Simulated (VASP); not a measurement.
# Hg (P6/mmm) in VASP: single point with PBEsol

Aim: the single point of Hg with PBEsol.

Everything below comes from runs of VASP 6.6.1. Logs are shortened: lines on timing, memory, paths and dates and some standing lists are left out, and cuts for length are marked.

### 1 The cell of the first run

The structure is hexagonal, space group P6/mmm (No. 191). Conventional cell: a = 5.217 Å, b = 5.217 Å, c = 3.075 Å, α = 90.00°, β = 90.00°, γ = 120.00°. Within 4.0 Å of Hg (site symmetry -6m2) lie 11 Hg at 3.01 to 3.38 Å. Within 4.0 Å of Hg (site symmetry 6/mmm) lie 14 Hg at 3.07 to 3.38 Å.

### 2 Single point, PBEsol

INCAR

```
ALGO = Fast
EDIFF = 1E-6
ENCUT = 520
GGA = PS
ISIF = 2
ISMEAR = 0
LASPH = T
LCHARG = T
LELF = T
LREAL = F
LVHAR = T
LWAVE = F
NBANDS = 45
NELM = 100
PREC = Accurate
SIGMA = 0.1
```

KPOINTS

```
k-points
0
Gamma
  9 9 6
```

POSCAR

```
Hg
1.0
    2.6084445272     -4.5179584500      0.0000000000
   -5.2168890545      0.0000000000      0.0000000000
    0.0000000000      0.0000000000     -6.1498157401
Hg
6
Direct
    0.3333333333      0.6666666667      0.2500000000
    0.3333333333      0.6666666667      0.7500000000
    1.0000000000      1.0000000000      0.5000000000
    1.0000000000      1.0000000000      0.0000000000
    0.6666666667      0.3333333333      0.2500000000
    0.6666666667      0.3333333333      0.7500000000
```

Potentials or basis: VASP PAW PBE potentials, release 64 (Hg).

Command:

```
$ cat potpaw_PBE.64/Hg/POTCAR > POTCAR
$ mpirun -np 1 vasp_std > vasp.out
```

OUTCAR:

```text
EDIFF = 1E-6
   ENCUT = 520
   GGA = PS
   ISIF = 2
   ISMEAR = 0
   LASPH = T
   LREAL = F
   NELM = 100
   PREC = Accurate

 ion  position               nearest neighbor table
   1  0.333  0.667  0.250-   5 3.01   5 3.01   5 3.01   2 3.07   2 3.07   4 3.38   3 3.38   4 3.38
                             3 3.38   4 3.38   3 3.38
   2  0.333  0.667  0.750-   6 3.01   6 3.01   6 3.01   1 3.07   1 3.07   4 3.38   3 3.38   4 3.38
                             3 3.38   4 3.38   3 3.38
   3  0.000  0.000  0.500-   4 3.07   4 3.07   1 3.38   5 3.38   6 3.38   2 3.38   1 3.38   2 3.38
                             5 3.38   6 3.38   5 3.38   6 3.38   1 3.38   2 3.38
   4  0.000  0.000  0.000-   3 3.07   3 3.07   1 3.38   5 3.38   6 3.38   2 3.38   1 3.38   2 3.38
                             5 3.38   6 3.38   5 3.38   6 3.38   1 3.38   2 3.38
   5  0.667  0.333  0.250-   1 3.01   1 3.01   1 3.01   6 3.07   6 3.07   4 3.38   3 3.38   3 3.38
                             4 3.38   3 3.38   4 3.38
   6  0.667  0.333  0.750-   2 3.01   2 3.01   2 3.01   5 3.07   5 3.07   4 3.38   3 3.38   3 3.38
                             4 3.38   3 3.38   4 3.38

  LATTYP: Found a hexagonal cell.
 ALAT       =     5.2168890545
 C/A-ratio  =     1.1788281629

  Lattice vectors:

 A1 = (   2.6084445272,  -4.5179584500,   0.0000000000)
 A2 = (  -5.2168890545,   0.0000000000,   0.0000000000)
 A3 = (   0.0000000000,   0.0000000000,  -6.1498157401)

Analysis of symmetry for initial positions (statically):
=====================================================================
 Subroutine PRICEL returns following result:

  LATTYP: Found a hexagonal cell.
 ALAT       =     5.2168890545
 C/A-ratio  =     0.5894140814

  Lattice vectors:

 A1 = (   2.6084445272,  -4.5179584500,   0.0000000000)
 A2 = (  -5.2168890545,   0.0000000000,   0.0000000000)
 A3 = (   0.0000000000,   0.0000000000,  -3.0749078700)

   2 primitive cells build up your supercell.

 Routine SETGRP: Setting up the symmetry group for a
 hexagonal supercell.

 Subroutine GETGRP returns: Found 24 space group operations
 (whereof 24 operations were pure point group operations)
 out of a pool of 24 trial point group operations.

The static configuration has the point symmetry D_6h.

Analysis of symmetry for dynamics (positions and initial velocities):
=====================================================================
 Subroutine PRICEL returns following result:

  LATTYP: Found a hexagonal cell.
 ALAT       =     5.2168890545
 C/A-ratio  =     0.5894140814

  Lattice vectors:

 A1 = (   2.6084445272,  -4.5179584500,   0.0000000000)
 A2 = (  -5.2168890545,   0.0000000000,   0.0000000000)
 A3 = (   0.0000000000,   0.0000000000,  -3.0749078700)

   2 primitive cells build up your supercell.

 Routine SETGRP: Setting up the symmetry group for a
 hexagonal supercell.

 Subroutine GETGRP returns: Found 24 space group operations
 (whereof 24 operations were pure point group operations)
 out of a pool of 24 trial point group operations.

The dynamic configuration has the point symmetry D_6h.

 Subroutine INISYM returns: Found 24 space group operations
 (whereof 24 operations are pure point group operations),
 and found     2 'primitive' translations

----------------------------------------------------------------------------------------

                                     Primitive cell

  volume of cell :      72.4746

  direct lattice vectors                    reciprocal lattice vectors
     2.608444527 -4.517958450  0.000000000     0.000000000 -0.221338910  0.000000000
    -5.216889054  0.000000000  0.000000000    -0.191685119 -0.110669455  0.000000000
     0.000000000  0.000000000 -3.074907870     0.000000000  0.000000000 -0.325212996

  length of vectors
     5.216889055  5.216889054  3.074907870     0.221338910  0.221338910  0.325212996

  position of ions in fractional coordinates (direct lattice)
     0.333333333  0.666666667  0.500000000
     0.000000000  0.000000000  0.000000000
     0.666666667  0.333333333  0.500000000

  ion indices of the primitive-cell ions
   primitive index   ion index
                 1           1
                 2           3
                 3           5

----------------------------------------------------------------------------------------

 KPOINTS: k-points

Automatic generation of k-mesh.
 Grid dimensions read from file:
 generate k-points for:    9    9    6

 Generating k-lattice:

  Cartesian coordinates                     Fractional coordinates (reciprocal lattice)
     0.000000000 -0.024593212  0.000000000     0.111111111  0.000000000  0.000000000
    -0.021298347 -0.012296606  0.000000000     0.000000000  0.111111111  0.000000000
     0.000000000  0.000000000 -0.027101083     0.000000000  0.000000000  0.166666667

  Length of vectors
     0.024593212  0.024593212  0.027101083

  Shift w.r.t. Gamma in fractional coordinates (k-lattice)
     0.000000000  0.000000000  0.000000000

 Subroutine IBZKPT returns following result:
 ===========================================

 Found     48 irreducible k-points:

 Following reciprocal coordinates:
            Coordinates               Weight
  0.000000  0.000000  0.000000      1.000000
  0.111111  0.000000  0.000000      6.000000
  0.222222  0.000000  0.000000      6.000000
  0.333333  0.000000  0.000000      6.000000
  0.444444  0.000000  0.000000      6.000000
  0.111111  0.111111  0.000000      6.000000
[... 16 lines left out ...]
  0.333333  0.222222  0.166667     24.000000
  0.333333  0.333333  0.166667      4.000000
 [... further k-points ...]
   k-points           NKPTS =     48   k-points in BZ     NKDIM =     48   number of bands    NBANDS=     45
   number of dos      NEDOS =    301   number of ions     NIONS =      6
   total plane-waves  NPLWV =  76800
   dimension x,y,z NGX =    40 NGY =   40 NGZ =   48
   dimension x,y,z NGXF=    80 NGYF=   80 NGZF=   96
   ions per type =               6
   NGX,Y,Z   is equivalent  to a cutoff of  12.75, 12.75, 12.98 a.u.
   NGXF,Y,Z  is equivalent  to a cutoff of  25.49, 25.49, 25.95 a.u.
 SYSTEM =  unknown system
   PREC   = accura    normal or accurate (medium, high low for compatibility)
   ISTART =      0    job   : 0-new  1-cont  2-samecut
   ICHARG =      2    charge: 1-file 2-atom 10-const
   ISPIN  =      1    spin polarized calculation?
   LNONCOLLINEAR =      F non collinear calculations
   LSORBIT =      F    spin-orbit coupling
   LASPH  =      T    aspherical Exc in radial PAW
   ENCUT  =  520.0 eV  38.22 Ry    6.18 a.u.   9.70  9.70 11.43*2*pi/ulx,y,z
   NELM   =    100;   NELMIN=  2; NELMDL= -5     # of ELM steps
   EDIFF  = 0.1E-05   stopping-criterion for ELM
   LREAL  =      F    real-space projection
[... 7 lines left out ...]
   TEBEG  =    0.0;   TEEND  =   0.0 temperature during run
   PSTRESS=    0.0 pullay stress
   NELECT =      72.0000    total number of electrons
   NUPDOWN=      -1.0000    fix difference up-down
   EMIN   =  10.00;   EMAX   =-10.00  energy-range for DOS
   EFERMI =   0.00;   METHOD = LEGACY
   ISMEAR =     0;   SIGMA  =   0.10  broadening in eV -4-tet -1-fermi 0-gaus
   EFERMI_NEDOS =   21; number of points for ismear=-14 and -15
   IALGO  =     68    algorithm
   IMIX   =      4    mixing-type and parameters
     AMIX     =   0.40;   BMIX     =  1.00
     AMIX_MAG =   1.60;   BMIX_MAG =  1.00
  volume/ion in A,a.u.               =      24.16       163.03
  Fermi-wavevector in a.u.,A,eV,Ry     =   1.296523  2.450074 22.871024  1.680973
  Thomas-Fermi vector in A             =   2.427974
   LORBIT       =      0    0 simple, 1 ext, 2 COOP (PROOUT), +10 PAW based schemes
   GGA     = PS    functional components
   LHFCALC =     F    Hartree Fock is set to
   AEXX    =    0.0000 exact exchange contribution
   IVDW    =     0    specifies the selected vdW correction
   LEPSILON=     F    determine dielectric tensor
   LRPA    =     F    only Hartree local field effects (RPA)
 non-spin polarized calculation
 RMM-DIIS sequential band-by-band and
 Gauss-broadening in eV      SIGMA  =   0.10
  energy-cutoff  :      520.00
  volume of cell :      144.95
 maximum number of plane-waves:      3923
 NGX is ok and might be reduce to    40

 number of electron      72.0000002 magnetization

 Free energy of the ion-electron system (eV)
  ---------------------------------------------------
  ext. energy  EPLUGINS =         0.00000000
  ---------------------------------------------------
  free energy    TOTEN  =        -3.31843662 eV

  energy without entropy =       -3.31464073  energy(sigma->0) =       -3.31653867

 E-fermi :   2.3068     XC(G=0): -10.9146

 val. band max:        2.2262160131   @ k =   0.2222   0.2222   0.0000
 cond. band min:       2.3280458800   @ k =   0.2222   0.0000   0.1667
 fundamental gap:      0.1018298669
 Fermi energy:         2.3067951018

 k-point     1 :       0.0000    0.0000    0.0000
  band No.  band energies     occupation
      1      -6.5583      2.00000
      2      -5.5318      2.00000
      3      -5.2851      2.00000
      4      -5.2851      2.00000
      5      -5.0559      2.00000
      6      -5.0559      2.00000
[... 37 lines left out ...]
     44       6.5841      0.00000
     45       6.5841      0.00000

 k-point     2 :       0.1111    0.0000    0.0000
  band No.  band energies     occupation
      1      -6.4521      2.00000
      2      -5.5121      2.00000
      3      -5.2681      2.00000
      4      -5.2468      2.00000
      5      -5.2450      2.00000
      6      -5.0553      2.00000
[... 37 lines left out ...]
     44       6.4470      0.00000
     45       7.4416      0.00000

 k-point     3 :       0.2222    0.0000    0.0000
  band No.  band energies     occupation
      1      -6.1488      2.00000
      2      -5.4588      2.00000
      3      -5.3557      2.00000
      4      -5.2209      2.00000
      5      -5.1639      2.00000
      6      -5.1222      2.00000
[... 997 lines left out ...]
     44       9.1948      0.00000
     45      10.5707      0.00000

 k-point    24 :       0.3333    0.3333    0.1667
  band No.  band energies     occupation
      1      -5.5228      2.00000
      2      -5.3561      2.00000
      3      -5.2237      2.00000
      4      -5.2237      2.00000
      5      -5.0746      2.00000
      6      -5.0746      2.00000
[... 37 lines left out ...]
     44       9.3054      0.00000
     45       9.3054      0.00000

 [... further k-points ...]
[... 5 lines left out ...]
  --------------------------------------------------------------------------------------
  -------------------------------------------------------------------------------------
  Total        0.3115589      0.3115589      0.3700333      0.0000000      0.0000000      0.0000000
  in kB        3.4437757      3.4437757      4.0901149      0.0000000      0.0000000      0.0000000
  external PRESSURE =       3.6592221 kB  Pullay stress =       0.0000000 kB

 VOLUME and BASIS-vectors are now :
 -----------------------------------------------------------------------------
  energy-cutoff  :      520.00
  volume of cell :      144.95
      direct lattice vectors                 reciprocal lattice vectors
     2.608444527 -4.517958450  0.000000000     0.000000000 -0.221338910  0.000000000
    -5.216889055  0.000000000  0.000000000    -0.191685119 -0.110669455  0.000000000
     0.000000000  0.000000000 -6.149815740     0.000000000  0.000000000 -0.162606498

 POSITION                                       TOTAL-FORCE (eV/Angst)
 -----------------------------------------------------------------------------------
     -2.60844     -1.50599     -1.53745         0.000000     -0.000000      0.000000
     -2.60844     -1.50599     -4.61236         0.000000     -0.000000     -0.000000
      0.00000      0.00000     -3.07491         0.000000      0.000000      0.000000
      0.00000      0.00000      0.00000         0.000000      0.000000      0.000000
      0.00000     -3.01197     -1.53745        -0.000000     -0.000000      0.000000
      0.00000     -3.01197     -4.61236        -0.000000      0.000000     -0.000000
 -----------------------------------------------------------------------------------
    total drift:                                0.000000     -0.000000     -0.000000

  FREE ENERGIE OF THE ION-ELECTRON SYSTEM (eV)
  ---------------------------------------------------
  free  energy   TOTEN  =        -3.3184366162 eV

  energy  without entropy=       -3.3146407283  energy(sigma->0) =       -3.31653867
```

Wall time 3.7 min (1 thread of Intel Xeon Platinum 8259CL at 2.50GHz (Skylake/Cascade Lake), shared host); peak memory 0.38 GiB.

What came out:

* Free energy: -3.3184 eV
* Pressure: 0.4 GPa
* Band gap on the k mesh: zero (bands 36 and 37 overlap by 3.00 eV)

Levels at points of the mesh, in eV from the Fermi level:
| k point | band 34 | band 35 | band 36 | band 37 | band 38 | band 39 |
| --- | --- | --- | --- | --- | --- | --- |
| (0.00, 0.00, 0.00) | -1.06 | -0.63 | 1.89 | 1.89 | 1.95 | 1.95 |
| (0.00, 0.00, 0.50) | -0.64 | 0.08 | 0.08 | 2.91 | 2.91 | 2.91 |

Caveat: the PAW data sets were made with another functional, which shifts forces and pressure a little; spin-orbit coupling is left out, which moves the levels of the heavy elements.

The gap in the log of VASP goes by the Fermi energy; the results here count the filled bands.